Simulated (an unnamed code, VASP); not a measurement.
**One calculation of GaN, two programs**

INCAR

```
PREC     = Accurate       # precision mode
ENCUT    = 520            # plane-wave cutoff, eV
EDIFF    = 1E-6           # SCF threshold, eV
ISMEAR   = 0              # smearing method
SIGMA    = 0.05           # smearing width, eV
LREAL    = F              # projectors in reciprocal space
LASPH    = T              # aspherical terms in the spheres
NELM     = 60             # most SCF steps
ALGO     = Normal         # electronic algorithm
ISIF     = 2              # what is computed and relaxed
LWAVE    = F              # write WAVECAR
LCHARG   = F              # write CHGCAR
GGA      = PE             # functional
NBANDS   = 66             # bands
```

Contents of KPOINTS:

```
regular mesh
0
Gamma
  10 10 2
```

POSCAR

```
GaN
1.0
    2.2535006075     -2.2535006075      0.0000000000
    2.2535006075      0.0000000000     -2.2535006075
   10.8920698363      8.0749687269      8.0749687269
Ga N
6 6
Direct
    0.6406368067      0.6406368067      0.0624666667
   -0.3732798600     -0.3732798600      0.8958000000
    0.2378534733      0.2378534733      0.2291333333
    0.4322868067      0.4322868067      0.5624666667
   -0.1649298600     -0.1649298600      0.3958000000
    0.0295034733      0.0295034733      0.7291333333
    0.4843743067      0.4843743067      0.4374666667
    0.8871576400      0.8871576400      0.2708000000
    0.0815909733      0.0815909733      0.6041333333
    0.2760243067      0.2760243067      0.9374666667
   -0.3211923600     -0.3211923600      0.7708000000
    0.2899409733      0.2899409733      0.1041333333
```

Input for the unnamed code:

```yaml
crystal:
  lattice:
    - [2.2535006075, -2.2535006075, 0.0]
    - [2.2535006075, 0.0, -2.2535006075]
    - [10.8920698363, 8.0749687269, 8.0749687269]
  atoms:
    - { symbol: Ga, position: [0.6406368067, 0.6406368067, 0.0624666667] }
    - { symbol: Ga, position: [-0.37327986, -0.37327986, 0.8958] }
    - { symbol: Ga, position: [0.2378534733, 0.2378534733, 0.2291333333] }
    - { symbol: Ga, position: [0.4322868067, 0.4322868067, 0.5624666667] }
    - { symbol: Ga, position: [-0.16492986, -0.16492986, 0.3958] }
    - { symbol: Ga, position: [0.0295034733, 0.0295034733, 0.7291333333] }
    - { symbol: "N", position: [0.4843743067, 0.4843743067, 0.4374666667] }
    - { symbol: "N", position: [0.88715764, 0.88715764, 0.2708] }
    - { symbol: "N", position: [0.0815909733, 0.0815909733, 0.6041333333] }
    - { symbol: "N", position: [0.2760243067, 0.2760243067, 0.9374666667] }
    - { symbol: "N", position: [-0.32119236, -0.32119236, 0.7708] }
    - { symbol: "N", position: [0.2899409733, 0.2899409733, 0.1041333333] }
basis:
  ecutwfc: 420
kpoints:
  mp_grid: { grid: [10, 10, 2] }
hamiltonian:
  xc: pbe
scf:
  occupations: { method: gaussian, width: 0.05 }
output:
  forces: true
  stress: true
  eigenvalues: true
```

Alike in both runs: task single point; functional PBE; k mesh 10 × 10 × 2; occupations gaussian, width 0.05 eV; no spin polarisation.

|  | VASP | unnamed code |
| --- | --- | --- |
| version | VASP 6.6.1 | unnamed code |
| potentials or method | VASP PAW PBE potentials, release 64 (Ga_d, N), cutoff 520 eV | scalar-relativistic, plane waves, PAW |
| valence electrons in the cell | 108 | 108 |

|  | VASP | unnamed code | unnamed code less VASP |
| --- | --- | --- | --- |
| gap on the k mesh at the Fermi level (eV) | 0.94 | 0.93 | -0.007 |
| least direct gap on the mesh (eV) | 0.94 | 0.93 | -0.007 |
| pressure (GPa) | 5.0 | 4.9 | -0.07 |
| traceless stress, the component that is largest in VASP (GPa) | 3.90 | 3.89 | -0.006 |
| rms of the force components (eV/Å) | 0.246 | 0.246 | +0.0001 |

Atom by atom the forces differ by 0.003 eV/Å (rms over components). The functional is the same, so the differences come from potentials, cutoffs and numerics.

Time and hardware:

|  | unnamed code | VASP |
| --- | --- | --- |
| wall time | 9.1 s | not given |
| run on | 2 threads | 1 core |
| processor | AMD EPYC 9R45 (Zen 5) | Intel Xeon Platinum 8488C (Sapphire Rapids) |
| launch command | `dft run input.yaml --threads 2 --pin off --max-ram 5120MiB --backend cpu --events-out ev --progress --plain --runs-dir out` | `mpirun -np 1 vasp_std > vasp.out` |

Each time is that of a single run on a shared host, so it is rough. A run may also have computed things that aren't shown. The unnamed code was a development build.
